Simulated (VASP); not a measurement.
Set up this calculation in VASP 6.6.1, as the native input.

- Task: single point
- Functional: PBE
- Dispersion: D3(BJ)
- Potentials or basis: VASP PAW PBE potentials, release 64 (S, Sn_d, Se, Pt)
- Cutoff: 400 eV
- k mesh: 12 × 12 × 1
- Occupations: gaussian, width 0.04 eV
- Spin: no spin polarisation
- Dipole correction: yes
- Further INCAR settings: ALGO = Normal; EDIFF = 1e-06; NBANDS = 33; NELMDL = -8

The structure of SnPtSe2S2 (an interface model) lies in POSCAR:

```
SnPtSe2S2
1.0
    3.6644076159      0.0000000000      0.0000000000
   -1.8322038079      3.1734700852      0.0000000000
    0.0000000000      0.0000000000     23.7800000000
S Sn Se Pt
2 1 2 1
Direct
    0.3333333333      0.6666666667      0.3220703697
    0.6666666667      0.3333333333      0.4469932074
    0.0000000000      0.0000000000      0.3843832007
    0.0000000000      0.0000000000      0.5661706684
    0.3333333333      0.6666666667      0.6793097579
    0.6666666667      0.3333333333      0.6225193896
```

One way to write it, as run:

INCAR

```
SYSTEM = SnPtSe2S2
PREC = Accurate
ENCUT = 400
EDIFF = 1E-6
ISMEAR = 0
SIGMA = 0.04
LREAL = .False.
LASPH = .True.
NELM = 120
ALGO = Normal
ISIF = 2
LWAVE = .False.
LCHARG = .False.
LDIPOL = .True.
IDIPOL = 3
DIPOL = 0.5 0.5 0.504
GGA = PE
IVDW = 12
NBANDS = 33
GGA_COMPAT = .False.
NELMDL = -8
```

KPOINTS

```
regular mesh
0
Gamma
  12 12 1
  0 0 0
```

Potentials or basis: VASP PAW PBE potentials, release 64 (S, Sn_d, Se, Pt).

Command:

```bash
$ cat potpaw_PBE.64/S/POTCAR potpaw_PBE.64/Sn_d/POTCAR potpaw_PBE.64/Se/POTCAR potpaw_PBE.64/Pt/POTCAR > POTCAR
$ mpirun -np 1 vasp_std > vasp.out
```

Results of the run:

```json
{
  "Largest force": "0.006 eV/Å",
  "Band gap on the k mesh": "0.48 eV (least direct gap 1.57 eV)",
  "Dispersion energy per atom": "-0.325 eV"
}
```

Caveat: spin-orbit coupling is left out, which moves the levels of the heavy elements.

It took 3.6 min on 1 thread of Intel Xeon 8481C, on a shared host, peak memory 0.36 GiB.
